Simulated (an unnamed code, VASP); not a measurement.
## BAs: VASP beside the unnamed code

```
CELL_PARAMETERS angstrom
3.37526 0.00000 0.00000
-1.68763 2.92306 0.00000
0.00000 0.00000 17.50000
ATOMIC_POSITIONS crystal
B 0.33333 0.66667 0.25714
B 0.33333 0.66667 0.49600
As 0.66667 0.33333 0.25714
As 0.66667 0.33333 0.49600
```

Alike in both runs: task single point; functional PBE; dispersion D3(BJ); k mesh 9 × 9 × 1; occupations gaussian, width 0.05 eV; no spin polarisation.

|  | VASP | unnamed code |
| --- | --- | --- |
| version | VASP 6.6.1 | unnamed code |
| potentials or method | VASP PAW PBE potentials, release 64 (B, As), cutoff 420 eV | scalar-relativistic, plane waves, PAW |
| valence electrons in the cell | 16 | 36 |

```csv
,VASP,unnamed code,unnamed code less VASP
gap on the k mesh at the Fermi level (eV),0.14,0.15,+0.011
least direct gap on the mesh (eV),0.14,0.15,+0.011
rms of the force components (eV/Å),0.008,0.008,0.0000
```

VASP's potentials hold 16 valence electrons a cell and the unnamed code's 36, so a difference there can come from the potentials and not from the codes.

Run times:

- unnamed code: 3.7 s of wall time on 1 thread of an Arm Neoverse V2, started by `dft run input.yaml --threads 1 --pin off --max-ram 3072MiB --backend cpu --events-out ev --progress --plain --runs-dir out`.

Each run was timed once on a shared host, so it is rough. A run may also have computed things that aren't shown. The unnamed code was a development build.
